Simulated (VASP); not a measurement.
# MgO (Fm-3m) in VASP: elastic constants with r2SCAN

Aim: the elastic constants of MgO with r2SCAN.

All numbers are computed with VASP 6.6.1; they aren't measurements. Logs are shortened: lines on timing, memory, paths and dates and some standing lists are left out, and cuts for length are marked.

## (1) The cell of the first run

The structure is cubic, space group Fm-3m (No. 225). The conventional cell has a = 4.204 Å, b = 4.204 Å, c = 4.204 Å, α = 90.00°, β = 90.00°, γ = 90.00°. Within 2.8 Å of Mg (site symmetry m-3m) lie 6 O at 2.10 Å. Within 2.8 Å of O (site symmetry m-3m) lie 6 Mg at 2.10 Å.

## (2) Elastic constants, r2SCAN

INCAR

```
PREC = Accurate
ENCUT = 660
EDIFF = 1E-8
ISMEAR = 0
SIGMA = 0.01
LREAL = F
LASPH = T
NELM = 120
ALGO = Normal
ISIF = 3
LWAVE = F
LCHARG = F
METAGGA = R2SCAN
LMIXTAU = T
IBRION = 6
NFREE = 2
POTIM = 0.015
NSW = 1
GGA_COMPAT = F
```

KPOINTS

```
regular mesh
0
Gamma
  10 10 10
```

POSCAR

```
MgO
1.0
    2.1021675162      2.1021675162      0.0000000000
   -2.1021675162      2.1021675162      0.0000000000
    0.0000000000      2.1021675162      2.1021675162
Mg O
1 1
Direct
    0.0000000000      0.0000000000      0.0000000000
    0.5000000000      0.5000000000      0.0000000000
```

Potentials or basis: VASP PAW PBE potentials, release 64 (Mg, O).

Launch:

```sh
$ cat potpaw_PBE.64/Mg/POTCAR potpaw_PBE.64/O/POTCAR > POTCAR
$ mpirun -np 1 vasp_std > vasp.out
```

OUTCAR:

```text
PREC = Accurate
   ENCUT = 660
   EDIFF = 1E-8
   ISMEAR = 0
   LREAL = F
   LASPH = T
   NELM = 120
   ISIF = 3
   METAGGA = R2SCAN
   IBRION = 6
   NFREE = 2
   POTIM = 0.015
   NSW = 1

 ion  position               nearest neighbor table
   1  0.000  0.000  0.000-   2 2.10   2 2.10   2 2.10   2 2.10   2 2.10   2 2.10
   2  0.500  0.500  0.000-   1 2.10   1 2.10   1 2.10   1 2.10   1 2.10   1 2.10

  LATTYP: Found a face centered cubic cell.
 ALAT       =     4.2043350324

  Lattice vectors:

 A1 = (   0.0000000000,   2.1021675162,   2.1021675162)
 A2 = (   2.1021675162,   0.0000000000,   2.1021675162)
 A3 = (   2.1021675162,   2.1021675162,   0.0000000000)

Analysis of symmetry for initial positions (statically):
=====================================================================
 Subroutine PRICEL returns:
 Original cell was already a primitive cell.

 Routine SETGRP: Setting up the symmetry group for a
 face centered cubic supercell.

 Subroutine GETGRP returns: Found 48 space group operations
 (whereof 48 operations were pure point group operations)
 out of a pool of 48 trial point group operations.

The static configuration has the point symmetry O_h .

Analysis of symmetry for dynamics (positions and initial velocities):
=====================================================================
 Subroutine PRICEL returns:
 Original cell was already a primitive cell.

 Routine SETGRP: Setting up the symmetry group for a
 face centered cubic supercell.

 Subroutine GETGRP returns: Found 48 space group operations
 (whereof 48 operations were pure point group operations)
 out of a pool of 48 trial point group operations.

The dynamic configuration has the point symmetry O_h .

 Subroutine INISYM returns: Found 48 space group operations
 (whereof 48 operations are pure point group operations),
 and found     1 'primitive' translations

----------------------------------------------------------------------------------------

                                     Primitive cell

  volume of cell :      18.5794

  direct lattice vectors                    reciprocal lattice vectors
     2.102167516  2.102167516  0.000000000     0.237849741  0.237849741 -0.237849741
    -2.102167516  2.102167516  0.000000000    -0.237849741  0.237849741 -0.237849741
     0.000000000  2.102167516  2.102167516     0.000000000  0.000000000  0.475699483

  length of vectors
     2.972913812  2.972913812  2.972913812     0.411967837  0.411967837  0.475699483

  position of ions in fractional coordinates (direct lattice)
     0.000000000  0.000000000  0.000000000
     0.500000000  0.500000000  0.000000000

  ion indices of the primitive-cell ions
   primitive index   ion index
                 1           1
                 2           2

----------------------------------------------------------------------------------------

 KPOINTS: regular mesh

Automatic generation of k-mesh.
 Grid dimensions read from file:
 generate k-points for:   10   10   10

 Generating k-lattice:

  Cartesian coordinates                     Fractional coordinates (reciprocal lattice)
[... 103 lines left out ...]

 Free energy of the ion-electron system (eV)
  ---------------------------------------------------
  ext. energy  EPLUGINS =         0.00000000
  ---------------------------------------------------
  free energy    TOTEN  =       -16.16748250 eV

  energy without entropy =      -16.16748250  energy(sigma->0) =      -16.16748250

------------------------ aborting loop because EDIFF is reached ----------------------------------------

  FORCE on cell =-STRESS in cart. coord.  units (eV):
  Direction    XX          YY          ZZ          XY          YZ          ZX
  --------------------------------------------------------------------------------------
  -------------------------------------------------------------------------------------
  Total       -0.1669462     -0.1669462     -0.1669462      0.0000000     -0.0000000      0.0000000
  in kB      -14.3964436    -14.3964436    -14.3964436      0.0000000     -0.0000000      0.0000000
  external PRESSURE =     -14.3964436 kB  Pullay stress =       0.0000000 kB
[... 89 lines left out ...]
  FREE ENERGIE OF THE ION-ELECTRON SYSTEM (eV)
  ---------------------------------------------------
  free  energy   TOTEN  =       -16.1656820492 eV

  energy  without entropy=      -16.1656820492  energy(sigma->0) =      -16.16568205

[... ionic steps 4 to 14 ...]

--------------------------------------- Ionic step       15  -------------------------------------------

 number of electron       7.9999999 magnetization

------------------------ aborting loop because EDIFF is reached ----------------------------------------
[... 67 lines left out ...]
--------------------------------------- Ionic step       17  -------------------------------------------

 number of electron       8.0000000 magnetization

 Free energy of the ion-electron system (eV)
  ---------------------------------------------------
  ext. energy  EPLUGINS =         0.00000000
  ---------------------------------------------------
  free energy    TOTEN  =       -16.16684757 eV

  energy without entropy =      -16.16684757  energy(sigma->0) =      -16.16684757

 E-fermi :   2.9553     XC(G=0): -11.6205

 val. band max:        2.8128878661   @ k =   0.0000   0.0000   0.0000
 cond. band min:       8.4776833267   @ k =   0.0000   0.0000   0.0000
 fundamental gap:      5.6647954605
 Fermi energy:         2.9553416658

 k-point     1 :       0.0000    0.0000    0.0000
  band No.  band energies     occupation
      1     -15.4130      2.00000
      2       2.8125      2.00000
      3       2.8129      2.00000
      4       2.8129      2.00000
      5       8.4777      0.00000
      6      19.6855      0.00000
      7      19.6860      0.00000
      8      19.6860      0.00000
[... 243 lines left out ...]
 k-point    24 :       0.4000    0.3000    0.0000
  band No.  band energies     occupation
      1     -13.9234      2.00000
      2      -0.7629      2.00000
      3       0.1323      2.00000
      4       1.7397      2.00000
      5      13.9638      0.00000
      6      16.0816      0.00000
      7      16.6469      0.00000
      8      21.9647      0.00000

 [... further k-points ...]
[... 5 lines left out ...]
  --------------------------------------------------------------------------------------
  -------------------------------------------------------------------------------------
  Total       -0.1572792     -0.1675391     -0.1675391      0.0000000      0.0000000      0.0000000
  in kB      -13.5628211    -14.4475708    -14.4475708      0.0000000      0.0000000      0.0000000
  external PRESSURE =     -14.1526542 kB  Pullay stress =       0.0000000 kB
[... 17 lines left out ...]
  FREE ENERGIE OF THE ION-ELECTRON SYSTEM (eV)
  ---------------------------------------------------
  free  energy   TOTEN  =       -16.1668475732 eV

  energy  without entropy=      -16.1668475732  energy(sigma->0) =      -16.16684757

 INTERNAL STRAIN TENSORS FROM STRAINED CELLS
 ============================================

 INTERNAL STRAIN TENSOR FOR ION    1 for displacements in x,y,z  (eV/Angst):
          X           Y           Z          XY          YZ          ZX
  --------------------------------------------------------------------------------
  x     0.00000     0.00000     0.00000     0.00000    -0.00000     0.00000
  y     0.00000    -0.00000     0.00000     0.00000     0.00000     0.00000
  z     0.00000     0.00000     0.00000     0.00000    -0.00000     0.00000

 INTERNAL STRAIN TENSORS FROM DISPLACED ATOMS
 ============================================

 INTERNAL STRAIN TENSOR FOR ION    1 for displacements in x,y,z  (eV/Angst):
          X           Y           Z          XY          YZ          ZX
  --------------------------------------------------------------------------------
  x     0.00000     0.00000     0.00000     0.00000     0.00000     0.00000
  y     0.00000     0.00000     0.00000     0.00000     0.00000     0.00000
  z     0.00000     0.00000     0.00000     0.00000     0.00000     0.00000

 INTERNAL STRAIN TENSOR FOR ION    2 for displacements in x,y,z  (eV/Angst):
          X           Y           Z          XY          YZ          ZX
  --------------------------------------------------------------------------------
  x     0.00000     0.00000     0.00000     0.00000     0.00000     0.00000
  y     0.00000     0.00000     0.00000     0.00000     0.00000     0.00000
  z     0.00000     0.00000     0.00000     0.00000     0.00000     0.00000

 Eigenvectors and eigenvalues of the dynamical matrix
 ----------------------------------------------------

   1 f  =   11.991469 THz    75.344620 2PiTHz  399.992339 cm-1    49.592707 meV
             X         Y         Z           dx          dy          dz
      0.000000  0.000000  0.000000    -0.000000   -0.628505   -0.000000
      0.000000  2.102168  0.000000    -0.000000    0.777806    0.000000
[... 21 lines left out ...]
   6 f/i=    0.023961 THz     0.150554 2PiTHz    0.799269 cm-1     0.099097 meV
             X         Y         Z           dx          dy          dz
      0.000000  0.000000  0.000000     0.762549    0.153299   -0.000000
      0.000000  2.102168  0.000000     0.616177    0.123873    0.000000

--------------------------------------------------------------------------------------------------------

 ELASTIC MODULI CONTR FROM IONIC RELAXATION (kBar)
 Direction    XX          YY          ZZ          XY          YZ          ZX
 --------------------------------------------------------------------------------
 XX           0.0000      0.0000      0.0000      0.0000      0.0000      0.0000
 YY           0.0000      0.0000      0.0000      0.0000      0.0000      0.0000
 ZZ           0.0000      0.0000      0.0000      0.0000      0.0000      0.0000
 XY           0.0000      0.0000      0.0000      0.0000      0.0000      0.0000
 YZ           0.0000      0.0000      0.0000      0.0000      0.0000      0.0000
 ZX           0.0000      0.0000      0.0000      0.0000      0.0000      0.0000
 --------------------------------------------------------------------------------

 TOTAL ELASTIC MODULI (kBar)
 Direction    XX          YY          ZZ          XY          YZ          ZX
 --------------------------------------------------------------------------------
 XX        3124.1426    954.5356    954.5356      0.0000     -0.0000     -0.0000
 YY         954.5356   3124.1426    954.5356     -0.0000      0.0000      0.0000
 ZZ         954.5356    954.5356   3124.1426     -0.0000     -0.0000     -0.0000
 XY           0.0000     -0.0000     -0.0000   1584.1610      0.0000      0.0000
 YZ          -0.0000      0.0000     -0.0000      0.0000   1584.1610      0.0000
 ZX          -0.0000      0.0000     -0.0000      0.0000      0.0000   1584.1610
 --------------------------------------------------------------------------------
```

Run time: 31 min. Hardware: 1 thread of Intel Xeon Platinum 8559C (Emerald Rapids), shared host; peak memory 0.27 GiB.

Results:

| Item | Value |
| --- | --- |
| Elastic constants C11, C12, C44 | 311, 94, 158 GPa |
| Voigt bulk modulus | 166 GPa |
| Highest phonon frequency at Γ, LO-TO splitting left out | 400 cm⁻¹ |

Phonon frequencies in cm⁻¹ (negative: imaginary):
| q point | frequencies |
| --- | --- |
| (0.000, 0.000, 0.000) | -1 -1 -1 400 400 400 |

Elastic tensor in Voigt notation (GPa, in the Cartesian axes of the cell as first typed):
```
311  94  94   0   0   0
 94 311  94   0   0   0
 94  94 311   0   0   0
  0   0   0 158   0   0
  0   0   0   0 158   0
  0   0   0   0   0 158
```

Clamped-ion elastic tensor (GPa):
```
311  94  94   0   0   0
 94 311  94   0   0   0
 94  94 311   0   0   0
  0   0   0 158   0   0
  0   0   0   0 158   0
  0   0   0   0   0 158
```

On the elastic constants: the cell is under a tension of 1.4 GPa (a pressure of −1.4 GPa), the mean of the first three numbers on OUTCAR's first "in kB" line. By convention, VASP's IBRION = 6 tables give the curvature of the energy in logarithmic strain, while the moduli and stability follow from the slopes of stress against strain. In a stressed cell the two differ by the pressure in the nine constants of the upper-left block (C11, C12, …, C33). So 1.4 GPa was taken from those nine, and the others, such as C44, are unchanged. That makes C11 311 GPa in place of 312, and the Voigt bulk modulus 166 GPa in place of 168. The table in the OUTCAR excerpt is as VASP printed it.

Caveat: the cell is under stress, which shifts elastic constants; the PAW data sets were made with another functional, which shifts forces and pressure a little.
